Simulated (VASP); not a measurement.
## HfC: single point with PBE

The system is HfC.

```
Hf C
1.0
     0.00000    2.52211    2.52211
     2.52211    0.00000    2.52211
     2.52211    2.52211    0.00000
Hf C
1 1
Cartesian
  0.0000 0.0000 0.0000
  1.2611 1.2611 1.3411
```

This cell differs from its parent crystal: atom 2 (C) moved 0.08 Å along z.

```
Program             : VASP 6.6.1
Task                : single point
Functional          : PBE
Potentials or basis : VASP PAW PBE potentials, release 64 (Hf_pv, C)
Cutoff              : 520 eV
k mesh              : 12 × 12 × 12
Occupations         : gaussian, width 0.05 eV
Spin                : no spin polarisation
```

| Property | Result |
| --- | --- |
| Pressure | 0.1 GPa |
| Largest force | 0.977 eV/Å |
| Band gap on the k mesh | 0.25 eV (least direct gap 0.29 eV) |

Forces in eV/Å, atoms in the order of the input:
```
Hf   0.000  0.000  0.977
C    0.000  0.000 -0.977
```

Stress tensor (GPa, compression positive):
```
 0.37 -4.21  0.00
-4.21  0.37  0.00
 0.00  0.00 -0.40
```

Levels at points of the mesh, in eV from the valence-band top:
| k point | band 4 | band 5 | band 6 | band 7 | band 8 | band 9 | band 10 | band 11 |
| --- | --- | --- | --- | --- | --- | --- | --- | --- |
| (0.00, 0.00, 0.00) | -10.67 | -2.39 | -2.31 | -2.18 | 3.18 | 3.55 | 3.55 | 8.56 |
| (0.50, 0.00, 0.00) | -8.95 | -3.02 | -1.68 | -1.51 | 3.61 | 4.10 | 4.49 | 6.41 |
| (0.00, 0.00, 0.50) | -9.08 | -3.01 | -1.89 | -1.73 | 4.10 | 4.11 | 4.47 | 6.48 |
| (0.50, 0.50, 0.00) | -8.43 | -4.14 | -0.22 | 0.00 | 0.41 | 4.39 | 5.20 | 5.64 |
| (0.00, 0.50, 0.50) | -8.40 | -4.15 | -0.15 | -0.14 | 0.50 | 4.36 | 5.20 | 5.76 |

Wall time 52 s on 1 thread of Intel(R) Xeon(R) 6975P-C (Granite Rapids) (shared host), peak memory 0.26 GiB.

Caveat: the cell differs from its parent crystal (atom 2 (C) moved 0.08 Å along z); spin-orbit coupling is left out, which moves the levels of the heavy elements. A k mesh can miss the band edges.
